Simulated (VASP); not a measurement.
A run of VASP 6.6.1 is set up as follows.

File INCAR:

```
PREC = Accurate
ENCUT = 520
EDIFF = 1E-6
ISMEAR = -1
SIGMA = 0.01
LREAL = Auto
LASPH = T
NELM = 120
ALGO = Normal
ISIF = 2
LWAVE = F
LCHARG = F
GGA = PE
NELECT = 200.0
NBANDS = 130
GGA_COMPAT = F
```

Contents of KPOINTS:

```
Automatic mesh
0
Gamma
  4 3 2
```

File POSCAR:

```
YSi24C23
1.0
    6.1520000000      0.0000000000      0.0000000000
   -4.6140000000      7.9916824260      0.0000000000
    0.0000000000      0.0000000000     10.0960000000
Si Y C
24 1 23
Direct
    0.1689575343      0.2261908921     -0.1027017029
    0.1622304457      0.2235819795      0.5047783827
    0.1646740111      0.5541508361      0.0112287632
    0.1632176765      0.5566618689      0.5020568935
    0.1665746082      0.8904059983      0.0052798029
    0.1584271926      0.8832710293      0.5103171108
    0.6856552429      0.2276811579     -0.0001866197
    0.6613482633      0.2245765621      0.5115564492
    0.6662610003      0.5544544450      0.0071252965
    0.6673271287      0.5563226203      0.5017557348
    0.6629191964      0.8873720486      0.0032763775
    0.6582780768      0.8824265784      0.5069274740
    0.3711486036      0.1089566382      0.2868084143
    0.3434569191      0.1025781934      0.7487287840
    0.3339627365      0.4439327750      0.2585090080
    0.3469348349      0.4643219809      0.7477704447
    0.3365348471      0.7905331823      0.2542580997
    0.3294453002      0.7749742414      0.7590270894
    0.7266858565      0.0896936015      0.2839653405
    0.8083262803      0.1006409844      0.7440225528
    0.8500577184      0.4492910010      0.2487875326
    0.8349873872      0.4484627564      0.7568229678
    0.8338044145      0.7802506497      0.2537775269
    0.8314448681      0.7761677591      0.7583746837
    0.1021570789      0.1606174632      0.1274444569
    0.1673507863      0.2248061759      0.7048154884
    0.1872279786      0.5750424187      0.1967795838
    0.1616143550      0.5577994860      0.6895390395
    0.1623284672      0.8956646435      0.1916577880
    0.1605768086      0.8817844514      0.6956195772
    0.8107593066      0.2593178107      0.1650209610
    0.6708970006      0.2293442498      0.6940135903
    0.6738054628      0.5582786013      0.1933671588
    0.6732773974      0.5585457282      0.6890465108
    0.6701180668      0.8933656675      0.1910214247
    0.6589784283      0.8800805933      0.6911597783
    0.3219035649      0.1060272301      0.4700710802
    0.3434731170      0.1109330551      0.9352552501
    0.3333145914      0.4470354223      0.4494440343
    0.3385061415      0.4526964837      0.9365718047
    0.3290385417      0.7789544535      0.4423599160
    0.3299761101      0.7760467870      0.9442037046
    0.8242996814      0.1091339387      0.4604622458
    0.8201224445      0.1021456429      0.9250908031
    0.8290479339      0.4413406400      0.4392290047
    0.8364796093      0.4496887949      0.9402780376
    0.8310385271      0.7781733198      0.4414386963
    0.8310484575      0.7762771627      0.9438436581
```

Potentials or basis: VASP PAW PBE potentials, release 64 (Si, Y_sv, C).

The run is started by

```console
$ cat potpaw_PBE.64/Si/POTCAR potpaw_PBE.64/Y_sv/POTCAR potpaw_PBE.64/C/POTCAR > POTCAR
$ mpirun -np 1 vasp_std > vasp.out
```

What does it give for the largest force?

0.036 eV/Å.

Forces in eV/Å, atoms in the order of the input:
```
Si   0.001  0.016 -0.009
Si   0.004 -0.007  0.012
Si   0.006 -0.015 -0.002
Si  -0.001  0.009  0.000
Si  -0.001  0.009  0.005
Si   0.005  0.015 -0.004
Si   0.006 -0.002  0.009
Si  -0.004 -0.009  0.002
Si  -0.008 -0.001 -0.004
Si   0.003 -0.008  0.008
Si   0.008  0.005  0.001
Si  -0.009  0.003 -0.008
Si   0.006 -0.010  0.004
Si  -0.002  0.003  0.010
Si  -0.002 -0.006 -0.023
Si   0.007 -0.001  0.015
Si   0.000  0.004  0.005
Si  -0.006  0.005 -0.005
Si  -0.004 -0.011 -0.001
Si  -0.004  0.003  0.011
Si  -0.001  0.001  0.000
Si  -0.007 -0.001  0.000
Si   0.000  0.005 -0.005
Si   0.007 -0.006 -0.002
Y   -0.013  0.010  0.032
C    0.001 -0.002 -0.016
C    0.015 -0.001  0.004
C    0.000  0.003 -0.003
C   -0.001 -0.001  0.000
C    0.012 -0.006  0.010
C    0.019  0.006 -0.028
C    0.007 -0.006  0.000
C   -0.009 -0.002 -0.002
C   -0.010 -0.006 -0.008
C   -0.003  0.001  0.005
C   -0.001  0.003 -0.002
C   -0.006 -0.003 -0.006
C    0.011 -0.003  0.012
C    0.005 -0.011 -0.001
C   -0.010  0.011  0.005
C    0.001  0.005  0.001
C    0.001  0.008 -0.008
C    0.006  0.000 -0.014
C   -0.019 -0.010  0.001
C   -0.005  0.001 -0.001
C    0.001 -0.005  0.000
C    0.001  0.003 -0.004
C   -0.008  0.003  0.002
```

Caveat: the cell carries a net charge on a neutralising background, which shifts energy and pressure.

Time and hardware: the PBE single point behind this (48 atoms in its input) took 17 min (wall time) on one MPI rank of Intel Xeon 6975P-C (Granite Rapids). The host was shared, so the time is rough.
